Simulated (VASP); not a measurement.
# AcAs (P-6m2) in VASP: notebook

AcAs is run at these levels: PBEsol; tasks: single point, relaxation of shape and atoms at fixed volume.

Program: VASP 6.6.1. These are calculated values, not measurements. Logs are shortened: lines on timing, memory, paths and dates and some standing lists are left out, and cuts for length are marked.

**1. The cell of the first run**

The structure is hexagonal, space group P-6m2 (No. 187). Conventional cell: a = 4.340 Å, b = 4.340 Å, c = 3.976 Å, α = 90.00°, β = 90.00°, γ = 120.00°. Ac (site symmetry -6m2) has 6 As at 3.20 Å and 8 Ac at 3.98 to 4.34 Å within 4.4 Å. As (site symmetry -6m2) has 6 Ac at 3.20 Å and 8 As at 3.98 to 4.34 Å within 4.4 Å.

**2. Single point, PBEsol**

INCAR reads:

```
  ALGO = Normal
  EDIFF = 1E-6
  ENCUT = 520
  GGA = PS
  ISIF = 2
  ISMEAR = 0
  LASPH = T
  LCHARG = T
  LELF = T
  LREAL = F
  LVHAR = T
  LWAVE = F
  NBANDS = 15
  NELM = 100
  PREC = Accurate
  SIGMA = 0.05
```

KPOINTS reads:

```
k-points
0
Gamma
  8 8 8
```

POSCAR reads:

```
AcAs
1.0
    4.3399972451      0.0000000000      0.0000000000
   -2.1699986226      3.7585478666      0.0000000000
    0.0000000000      0.0000000000      3.9760847135
Ac As
1 1
Direct
    0.0000000000      0.0000000000      0.0000000000
    0.6666666667      0.3333333333      0.5000000000
```

Potentials or basis: VASP PAW PBE potentials, release 64 (Ac, As).

The run is started by

```console
$ cat potpaw_PBE.64/Ac/POTCAR potpaw_PBE.64/As/POTCAR > POTCAR
$ mpirun -np 1 vasp_std > vasp.out
```

OUTCAR:

```text
EDIFF = 1E-6
   ENCUT = 520
   GGA = PS
   ISIF = 2
   ISMEAR = 0
   LASPH = T
   LREAL = F
   NELM = 100
   PREC = Accurate

 ion  position               nearest neighbor table
   1  0.000  0.000  0.000-   2 3.20   2 3.20   2 3.20   2 3.20   2 3.20   2 3.20
   2  0.667  0.333  0.500-   1 3.20   1 3.20   1 3.20   1 3.20   1 3.20   1 3.20

  LATTYP: Found a hexagonal cell.
 ALAT       =     4.3399972451
 C/A-ratio  =     0.9161491330

  Lattice vectors:

 A1 = (   4.3399972451,   0.0000000000,   0.0000000000)
 A2 = (  -2.1699986226,   3.7585478666,   0.0000000000)
 A3 = (   0.0000000000,   0.0000000000,   3.9760847135)

Analysis of symmetry for initial positions (statically):
=====================================================================
 Subroutine PRICEL returns:
 Original cell was already a primitive cell.

 Routine SETGRP: Setting up the symmetry group for a
 hexagonal supercell.

 Subroutine GETGRP returns: Found 12 space group operations
 (whereof 12 operations were pure point group operations)
 out of a pool of 24 trial point group operations.

The static configuration has the point symmetry D_3h.

Analysis of symmetry for dynamics (positions and initial velocities):
=====================================================================
 Subroutine PRICEL returns:
 Original cell was already a primitive cell.

 Routine SETGRP: Setting up the symmetry group for a
 hexagonal supercell.

 Subroutine GETGRP returns: Found 12 space group operations
 (whereof 12 operations were pure point group operations)
 out of a pool of 24 trial point group operations.

The dynamic configuration has the point symmetry D_3h.

 Subroutine INISYM returns: Found 12 space group operations
 (whereof 12 operations are pure point group operations),
 and found     1 'primitive' translations

----------------------------------------------------------------------------------------

                                     Primitive cell

  volume of cell :      64.8582

  direct lattice vectors                    reciprocal lattice vectors
     4.339997245  0.000000000  0.000000000     0.230414893  0.133030100  0.000000000
    -2.169998623  3.758547867  0.000000000     0.000000000  0.266060201  0.000000000
     0.000000000  0.000000000  3.976084714     0.000000000  0.000000000  0.251503696

  length of vectors
     4.339997245  4.339997245  3.976084714     0.266060201  0.266060201  0.251503696

  position of ions in fractional coordinates (direct lattice)
     0.000000000  0.000000000  0.000000000
     0.666666667  0.333333333  0.500000000

  ion indices of the primitive-cell ions
   primitive index   ion index
                 1           1
                 2           2

----------------------------------------------------------------------------------------

 KPOINTS: k-points

Automatic generation of k-mesh.
 Grid dimensions read from file:
 generate k-points for:    8    8    8

 Generating k-lattice:

  Cartesian coordinates                     Fractional coordinates (reciprocal lattice)
     0.028801862  0.016628763  0.000000000     0.125000000  0.000000000  0.000000000
     0.000000000  0.033257525  0.000000000     0.000000000  0.125000000  0.000000000
     0.000000000  0.000000000  0.031437962     0.000000000  0.000000000  0.125000000

  Length of vectors
     0.033257525  0.033257525  0.031437962

  Shift w.r.t. Gamma in fractional coordinates (k-lattice)
     0.000000000  0.000000000  0.000000000

 Subroutine IBZKPT returns following result:
 ===========================================

 Found     50 irreducible k-points:

 Following reciprocal coordinates:
            Coordinates               Weight
  0.000000  0.000000  0.000000      1.000000
  0.125000  0.000000  0.000000      6.000000
  0.250000  0.000000  0.000000      6.000000
  0.375000  0.000000  0.000000      6.000000
  0.500000  0.000000  0.000000      3.000000
  0.125000  0.125000  0.000000      6.000000
[... 16 lines left out ...]
  0.250000  0.000000  0.250000     12.000000
  0.375000  0.000000  0.250000     12.000000
 [... further k-points ...]
   k-points           NKPTS =     50   k-points in BZ     NKDIM =     50   number of bands    NBANDS=     15
   number of dos      NEDOS =    301   number of ions     NIONS =      2
   total plane-waves  NPLWV =  30720
   dimension x,y,z NGX =    32 NGY =   32 NGZ =   30
   dimension x,y,z NGXF=    64 NGYF=   64 NGZF=   60
   ions per type =               1   1
   NGX,Y,Z   is equivalent  to a cutoff of  12.26, 12.26, 12.54 a.u.
   NGXF,Y,Z  is equivalent  to a cutoff of  24.52, 24.52, 25.09 a.u.
 SYSTEM =  unknown system
   PREC   = accura    normal or accurate (medium, high low for compatibility)
   ISTART =      0    job   : 0-new  1-cont  2-samecut
   ICHARG =      2    charge: 1-file 2-atom 10-const
   ISPIN  =      1    spin polarized calculation?
   LNONCOLLINEAR =      F non collinear calculations
   LSORBIT =      F    spin-orbit coupling
   LASPH  =      T    aspherical Exc in radial PAW
   ENCUT  =  520.0 eV  38.22 Ry    6.18 a.u.   8.07  8.07  7.39*2*pi/ulx,y,z
   NELM   =    100;   NELMIN=  2; NELMDL= -5     # of ELM steps
   EDIFF  = 0.1E-05   stopping-criterion for ELM
   LREAL  =      F    real-space projection
   EDIFFG = 0.1E-04   stopping-criterion for IOM
   NSW    =      0    number of steps for IOM
   IBRION =     -1    ionic relax: 0-MD 1-quasi-New 2-CG
   NFREE  =      0    steps in history (QN), initial steepest desc. (CG)
   ISIF   =      2    stress and relaxation
   ISYM   =      2    0-nonsym 1-usesym 2-fastsym
   POTIM  = 0.5000    time-step for ionic-motion
   TEBEG  =    0.0;   TEEND  =   0.0 temperature during run
   PSTRESS=    0.0 pullay stress
   NELECT =      16.0000    total number of electrons
   NUPDOWN=      -1.0000    fix difference up-down
   EMIN   =  10.00;   EMAX   =-10.00  energy-range for DOS
[... 5 lines left out ...]
     AMIX     =   0.40;   BMIX     =  1.00
     AMIX_MAG =   1.60;   BMIX_MAG =  1.00
  volume/ion in A,a.u.               =      32.43       218.84
  Fermi-wavevector in a.u.,A,eV,Ry     =   1.026738  1.940254 14.343147  1.054192
  Thomas-Fermi vector in A             =   2.160647
   LORBIT       =      0    0 simple, 1 ext, 2 COOP (PROOUT), +10 PAW based schemes
   GGA     = PS    functional components
   LHFCALC =     F    Hartree Fock is set to
   AEXX    =    0.0000 exact exchange contribution
   IVDW    =     0    specifies the selected vdW correction
   LEPSILON=     F    determine dielectric tensor
   LRPA    =     F    only Hartree local field effects (RPA)
 non-spin polarized calculation
 Gauss-broadening in eV      SIGMA  =   0.05
  energy-cutoff  :      520.00
  volume of cell :       64.86
 maximum number of plane-waves:      1762
   NGX = 17   NGY = 17   NGZ = 15

 number of electron      15.9999999 magnetization

 Free energy of the ion-electron system (eV)
  ---------------------------------------------------
  ext. energy  EPLUGINS =         0.00000000
  ---------------------------------------------------
  free energy    TOTEN  =       -12.01437821 eV

  energy without entropy =      -12.01414396  energy(sigma->0) =      -12.01426108

 E-fermi :   5.2237     XC(G=0):  -9.6480

 val. band max:        5.1752749553   @ k =   0.1250   0.0000   0.0000
 cond. band min:       5.2574306769   @ k =   0.5000   0.0000   0.0000
 fundamental gap:      0.0821557217
 Fermi energy:         5.2237442881

 k-point     1 :       0.0000    0.0000    0.0000
  band No.  band energies     occupation
      1     -29.7424      2.00000
      2      -9.3556      2.00000
      3      -9.3556      2.00000
      4      -9.1951      2.00000
      5      -4.9274      2.00000
      6       4.1325      2.00000
      7       4.1325      2.00000
      8       4.9919      2.00000
      9       5.5873      0.00000
     10       6.5347      0.00000
     11       9.0738      0.00000
     12       9.0738      0.00000
     13       9.9477      0.00000
     14       9.9477      0.00000
     15      10.2961      0.00000

 k-point     2 :       0.1250    0.0000    0.0000
  band No.  band energies     occupation
      1     -29.7390      2.00000
      2      -9.4826      2.00000
      3      -9.3771      2.00000
      4      -9.1816      2.00000
      5      -4.7464      2.00000
      6       3.5649      2.00000
      7       4.2573      2.00000
      8       5.1753      1.82960
      9       5.3666      0.00005
     10       7.3775      0.00000
     11       8.4388      0.00000
     12       9.0125      0.00000
     13       9.8171      0.00000
     14      10.0629      0.00000
     15      10.6581      0.00000

 k-point     3 :       0.2500    0.0000    0.0000
  band No.  band energies     occupation
      1     -29.7308      2.00000
      2      -9.7576      2.00000
      3      -9.4280      2.00000
      4      -9.1487      2.00000
      5      -4.3354      2.00000
      6       2.7775      2.00000
      7       4.5519      2.00000
      8       4.9186      2.00000
      9       5.5158      0.00000
     10       7.6865      0.00000
     11       8.9777      0.00000
     12       9.0224      0.00000
     13       9.5884      0.00000
     14       9.9257      0.00000
     15      10.8368      0.00000
[... 343 lines left out ...]
 k-point    23 :       0.2500    0.0000    0.2500
  band No.  band energies     occupation
      1     -29.7138      2.00000
      2      -9.7263      2.00000
      3      -9.5761      2.00000
      4      -9.3746      2.00000
      5      -3.9918      2.00000
      6       2.7573      2.00000
      7       3.8756      2.00000
      8       4.2719      2.00000
      9       6.3088      0.00000
     10       7.9384      0.00000
     11       7.9628      0.00000
     12       9.4639      0.00000
     13       9.8431      0.00000
     14      10.3579      0.00000
     15      10.5535      0.00000

 k-point    24 :       0.3750    0.0000    0.2500
  band No.  band energies     occupation
      1     -29.7058      2.00000
      2      -9.8802      2.00000
      3      -9.5585      2.00000
      4      -9.4208      2.00000
      5      -3.9299      2.00000
      6       2.4594      2.00000
      7       3.9964      2.00000
      8       4.1880      2.00000
      9       6.4004      0.00000
     10       7.9478      0.00000
     11       8.7675      0.00000
     12       9.6226      0.00000
     13      10.4557      0.00000
     14      10.7212      0.00000
     15      10.9345      0.00000

 [... further k-points ...]

------------------------ aborting loop because EDIFF is reached ----------------------------------------

  FORCE on cell =-STRESS in cart. coord.  units (eV):
  Direction    XX          YY          ZZ          XY          YZ          ZX
  --------------------------------------------------------------------------------------
  -------------------------------------------------------------------------------------
  Total       -0.2070453     -0.2070453     -0.2383452      0.0000000      0.0000000      0.0000000
  in kB       -5.1145900     -5.1145900     -5.8877832      0.0000000      0.0000000      0.0000000
  external PRESSURE =      -5.3723211 kB  Pullay stress =       0.0000000 kB

 VOLUME and BASIS-vectors are now :
 -----------------------------------------------------------------------------
  energy-cutoff  :      520.00
  volume of cell :       64.86
      direct lattice vectors                 reciprocal lattice vectors
     4.339997245  0.000000000  0.000000000     0.230414893  0.133030100  0.000000000
    -2.169998623  3.758547867  0.000000000     0.000000000  0.266060201  0.000000000
     0.000000000  0.000000000  3.976084714     0.000000000  0.000000000  0.251503696

 POSITION                                       TOTAL-FORCE (eV/Angst)
 -----------------------------------------------------------------------------------
      0.00000      0.00000      0.00000         0.000000      0.000000      0.000000
      2.17000      1.25285      1.98804        -0.000000     -0.000000      0.000000
 -----------------------------------------------------------------------------------
    total drift:                                0.000000     -0.000000      0.000000

  FREE ENERGIE OF THE ION-ELECTRON SYSTEM (eV)
  ---------------------------------------------------
  free  energy   TOTEN  =       -12.0143782067 eV

  energy  without entropy=      -12.0141439582  energy(sigma->0) =      -12.01426108
```

Run time: 16 s. Hardware: 1 thread of Intel Xeon 6975P-C (Granite Rapids), shared host; peak memory 0.23 GiB.

Results:

```yaml
Free_energy: -12.0144 eV
Pressure: -0.5 GPa
Band_gap_on_the_k_mesh: 0.08 eV (least direct gap 0.19 eV)
```

Levels at points of the mesh, in eV from the valence-band top:
```csv
k point,band 6,band 7,band 8,band 9,band 10,band 11
"(0.00, 0.00, 0.00)",-1.04,-1.04,-0.18,0.41,1.36,3.90
"(0.50, 0.00, 0.00)",-3.07,-0.77,-0.25,0.08,3.80,4.18
"(0.00, 0.00, 0.50)",-3.80,-0.72,-0.72,1.99,1.99,3.06
"(0.50, 0.00, 0.50)",-2.40,-1.66,-1.64,1.82,3.77,4.72
```

Caveat: the PAW data sets were made with another functional, which shifts forces and pressure a little; spin-orbit coupling is left out, which moves the levels of the heavy elements. A k mesh can miss the band edges.

**3. Relaxation of shape and atoms at fixed volume, PBEsol**

INCAR reads:

```
  PREC = Accurate
  ENCUT = 600
  EDIFF = 1E-7
  ISMEAR = 0
  SIGMA = 0.05
  LREAL = False
  LASPH = True
  NELM = 100
  ALGO = Normal
  ISIF = 4
  LWAVE = False
  LCHARG = False
  GGA = PS
  IBRION = 2
  NSW = 60
  EDIFFG = -0.01
```

KPOINTS reads:

```
regular mesh
0
Gamma
  8 8 8
```

POSCAR is that of step 2.

Potentials or basis: VASP PAW PBE potentials, release 64 (Ac, As).

The run is started by

```console
$ cat potpaw_PBE.64/Ac/POTCAR potpaw_PBE.64/As/POTCAR > POTCAR
$ mpirun -np 1 vasp_std > vasp.out
```

Run time: 24 s. Hardware: 1 thread of Intel Xeon 6975P-C (Granite Rapids), shared host; peak memory 0.25 GiB.

The run converged. Its results:

```yaml
Free_energy: -12.0144 eV
Energy_gained_by_relaxing: 0.0 meV/atom
Ionic_steps: 2
Pressure_after_relaxing: -0.5 GPa
Band_gap_on_the_k_mesh: 0.08 eV (least direct gap 0.19 eV)
```

Final structure:
```cif
data_structure
_symmetry_space_group_name_H-M 'P 1'
_symmetry_Int_Tables_number 1
_cell_length_a 4.3411
_cell_length_b 4.3411
_cell_length_c 3.9741
_cell_angle_alpha 90.000
_cell_angle_beta 90.000
_cell_angle_gamma 120.000
_cell_volume 64.86
loop_
_atom_site_label
_atom_site_type_symbol
_atom_site_fract_x
_atom_site_fract_y
_atom_site_fract_z
_atom_site_occupancy
Ac1 Ac 0.00000 0.00000 0.00000 1
As1 As 0.66667 0.33333 0.50000 1
```

Levels at points of the mesh, in eV from the valence-band top:
| k point | band 5 | band 6 | band 7 | band 8 | band 9 | band 10 | band 11 | band 12 |
| --- | --- | --- | --- | --- | --- | --- | --- | --- |
| (0.00, 0.00, 0.00) | -10.10 | -1.05 | -1.05 | -0.18 | 0.42 | 1.36 | 3.90 | 3.90 |
| (0.50, 0.00, 0.00) | -8.97 | -3.07 | -0.76 | -0.25 | 0.08 | 3.80 | 4.18 | 4.39 |
| (0.00, 0.00, 0.50) | -8.52 | -3.80 | -0.72 | -0.72 | 1.99 | 1.99 | 3.07 | 3.07 |
| (0.50, 0.00, 0.50) | -9.29 | -2.41 | -1.66 | -1.65 | 1.82 | 3.77 | 4.72 | 5.30 |

Caveat: the PAW data sets were made with another functional, which shifts forces and pressure a little; spin-orbit coupling is left out, which moves the levels of the heavy elements. A k mesh can miss the band edges.
